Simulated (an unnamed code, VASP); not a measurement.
## Two plane-wave programs on CaB6

The input INCAR:

```
SYSTEM = CaB6
PREC = Accurate ; ENCUT = 520
EDIFF = 1E-6 ; ISMEAR = 0
SIGMA = 0.01 ; LREAL = .FALSE.
LASPH = .TRUE. ; NELM = 80
ALGO = Normal ; ISIF = 2
LWAVE = .FALSE. ; LCHARG = .FALSE.
GGA = PS ; NBANDS = 23
```

The input KPOINTS:

```
regular mesh
0
G
  8 8 8
  0 0 0
```

Contents of POSCAR:

```
CaB6
1.0
    4.1479177234      0.0000000000      0.0000000000
    0.0000000000      4.1479177234      0.0000000000
    0.0000000000      0.0000000000      4.1479177234
Ca B
1 6
Direct
    0.0000000000      0.0000000000      0.0000000000
    0.2017760847      0.5000000000      0.5000000000
    0.5000000000      0.2017760847      0.5000000000
    0.7982239153      0.5000000000      0.5000000000
    0.5000000000      0.7982239153      0.5000000000
    0.5000000000      0.5000000000      0.2017760847
    0.5000000000      0.5000000000      0.7982239153
```

Input for the unnamed code:

```yaml
crystal:
  lattice:
    - [4.1479177234, 0.0, 0.0]
    - [0.0, 4.1479177234, 0.0]
    - [0.0, 0.0, 4.1479177234]
  atoms:
    - { symbol: Ca, position: [0.0, 0.0, 0.0] }
    - { symbol: B, position: [0.2017760847, 0.5, 0.5] }
    - { symbol: B, position: [0.5, 0.2017760847, 0.5] }
    - { symbol: B, position: [0.7982239153, 0.5, 0.5] }
    - { symbol: B, position: [0.5, 0.7982239153, 0.5] }
    - { symbol: B, position: [0.5, 0.5, 0.2017760847] }
    - { symbol: B, position: [0.5, 0.5, 0.7982239153] }
basis:
  ecutwfc: 420
kpoints:
  mp_grid: { grid: [8, 8, 8] }
  band_path:
    path:
      - [[0.0, 0.0, 0.0], [0.0, 0.5, 0.0], [0.5, 0.5, 0.0], [0.0, 0.0, 0.0], [0.5, 0.5, 0.5], [0.0, 0.5, 0.0]]
      - [[0.5, 0.5, 0.5], [0.5, 0.5, 0.0]]
    npoints: 14
hamiltonian:
  xc: pbesol
scf:
  occupations: { method: gaussian, width: 0.01 }
  n_extra_bands: 17
output:
  forces: true
  stress: true
  eigenvalues: true
  populations: true
  dos: { projected: true, de: 0.02, nscf_kmesh: { grid: [10, 10, 10] } }
  bader: true
  write_density: true
  write_potential: true
  elf: true
  volumetric_format: npy
```

Alike in both runs: task single point; functional PBEsol; k mesh 8 × 8 × 8; occupations gaussian, width 0.01 eV; no spin polarisation.

|  | VASP | unnamed code |
| --- | --- | --- |
| version | VASP 6.6.1 | unnamed code |
| potentials or method | VASP PAW PBE potentials, release 64 (Ca_sv, B) | scalar-relativistic, plane waves, PAW |
| plane-wave cutoff (eV) | 520 | 420 |
| valence electrons in the cell | 28 | 28 |

```tsv
	VASP	unnamed code	unnamed code less VASP
gap on the k mesh at the Fermi level (eV)	0.07	0.07	-0.001
least direct gap on the mesh (eV)	0.10	0.10	+0.002
pressure (GPa)	-2.0	-2.3	-0.29
rms of the force components (eV/Å)	0.003	0.019	+0.0160
```

VASP's potentials were made for PBE, not for PBEsol. Atom by atom the forces differ by 0.016 eV/Å (rms over components).

Run times:

- unnamed code: 39 s of wall time on 1 thread of an Intel Xeon at 2.3 GHz, started by `dft run input.yaml --threads 1 --pin off --max-ram 2560MiB --backend cpu --events-out ev --progress --plain --runs-dir out`.

Each run was timed once on a shared host, so it is rough. A time includes anything else that the run computed. The unnamed code was a development build. These times show the scale of the cost.
